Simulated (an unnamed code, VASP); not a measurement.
Two plane-wave programs on HfB2

```
Hf B
1.0
     3.11192    0.00000    0.00000
     0.00000    4.86213    0.00000
     0.00000    0.00000    4.85942
Hf B
2 4
Direct
  0.00000 0.00000 0.22222
  0.50000 0.50000 0.72222
  0.24999 0.50001 0.22222
  0.75001 0.49999 0.22222
  0.74999 0.99999 0.72222
  0.25001 0.00001 0.72222
```

Alike in both runs: functional PBE; k mesh 6 × 4 × 4; occupations gaussian, width 0.1 eV; no spin polarisation.

The unnamed code relaxed the structure, and its values are those at the end. VASP's run is a single point on that final structure, the one shown.

|  | VASP | unnamed code |
| --- | --- | --- |
| version | VASP 6.6.1 | unnamed code |
| potentials or method | VASP PAW PBE potentials, release 64 (Hf_pv, B), cutoff 500 eV | scalar-relativistic, plane waves, PAW |
| valence electrons in the cell | 32 | 64 |

```tsv
	VASP	unnamed code	unnamed code less VASP
gap on the k mesh at the Fermi level (eV)	none	none	-
pressure (GPa)	-0.3	0.2	+0.49
```

A gap of «none» marks a metal or a gap that the smearing closes. The functional is the same, so the differences come from potentials, cutoffs and numerics. VASP's potentials hold 32 valence electrons a cell and the unnamed code's 64, so a difference there can come from the potentials and not from the codes.

Spin-orbit coupling is off throughout.

Time and hardware:

- unnamed code: 214 s of wall time on 1 thread (processor not recorded), started by `dft run input.yaml --threads 1 --pin off --max-ram 2560MiB --backend cpu --events-out ev --progress --plain --runs-dir out`.

Each run was timed once on a shared host, so it is rough. The unnamed code's time covers its whole relaxation, of 11 steps. The unnamed code was a development build. These times show the scale of the cost.
